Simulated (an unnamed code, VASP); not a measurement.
# SnO: VASP beside the unnamed code

INCAR

```
PREC = Accurate ; ENCUT = 520
EDIFF = 1E-7 ; ISMEAR = 0
SIGMA = 0.05 ; LREAL = F
LASPH = T ; NELM = 150
ALGO = Normal ; ISIF = 2
LWAVE = F ; LCHARG = T
LNONCOLLINEAR = T ; MAGMOM = 0 0 0 0 0 0 0 0 0 0 0 0
LORBIT = 11 ; LSORBIT = T
GGA_COMPAT = F ; LORBMOM = T
GGA = PE ; LVHAR = T
NBANDS = 54
```

The input KPOINTS:

```
Automatic mesh
0
Gamma
  6 6 4
```

POSCAR

```
SnO
1.0
    3.7839499936      0.0000000000      0.0000000000
    0.0000000000      3.7839499936      0.0000000000
    0.0000000000      0.0000000000      4.6869592902
Sn O
2 2
Direct
    0.0000000000      0.5000000000      0.2435694544
    0.5000000000      0.0000000000      0.7564305456
    0.0000000000      0.0000000000      0.0000000000
    0.5000000000      0.5000000000      0.0000000000
```

Input for the unnamed code:

```yaml
crystal:
  lattice:
    - [3.7839499936, 0.0, 0.0]
    - [0.0, 3.7839499936, 0.0]
    - [0.0, 0.0, 4.6869592902]
  atoms:
    - { symbol: Sn, position: [0.0, 0.5, 0.2435694544] }
    - { symbol: Sn, position: [0.5, 0.0, 0.7564305456] }
    - { symbol: O, position: [0.0, 0.0, 0.0] }
    - { symbol: O, position: [0.5, 0.5, 0.0] }
basis:
  ecutwfc: 420
  ecutrho_ratio: 4
kpoints:
  mp_grid: { grid: [6, 6, 4] }
hamiltonian:
  xc: pbe
scf:
  occupations: { method: gaussian, width: 0.05 }
output:
  forces: true
  stress: true
  eigenvalues: true
  populations: true
  topological_invariants: true
magnetization:
  noncollinear: true
  spin_orbit: true
```

Alike in both runs: task single point; functional PBE; k mesh 6 × 6 × 4; occupations gaussian, width 0.05 eV; non-collinear spin, spin-orbit coupling.

|  | VASP | unnamed code |
| --- | --- | --- |
| version | VASP 6.6.1 | unnamed code |
| potentials or method | VASP PAW PBE potentials, release 64 (Sn_d, O) | plane waves, PAW |
| plane-wave cutoff (eV) | 520 | 420 |
| valence electrons in the cell | 40 | 40 |

VASP gave:

* pressure (GPa): 6.7
* traceless stress, the component that is largest in VASP (GPa): -0.30
* rms of the force components (eV/Å): 0.295

Which values does the unnamed code return?

Pressure (GPa): 6.4; traceless stress, the component that is largest in VASP (GPa): -0.31; rms of the force components (eV/Å): 0.258.

Atom by atom the forces differ by 0.037 eV/Å (rms over components). With one functional, cell and mesh, what is left measures potentials, basis and numerics.

How long it took:

|  | VASP | unnamed code |
| --- | --- | --- |
| wall time | not given | 31 s |
| run on | 1 core | 8 threads |
| processor | Intel Xeon 8259CL | AMD EPYC 7R43 (Zen 3) |
| launch command | `mpirun -np 1 vasp_ncl > vasp.out` | `dft run input.yaml --threads 8 --pin off --max-ram 15360MiB --backend cpu --events-out ev --progress --plain --runs-dir out` |

Each time is that of a single run on a host shared with other jobs, which can slow it. A run may also have computed things that aren't shown. The unnamed code was a development build.
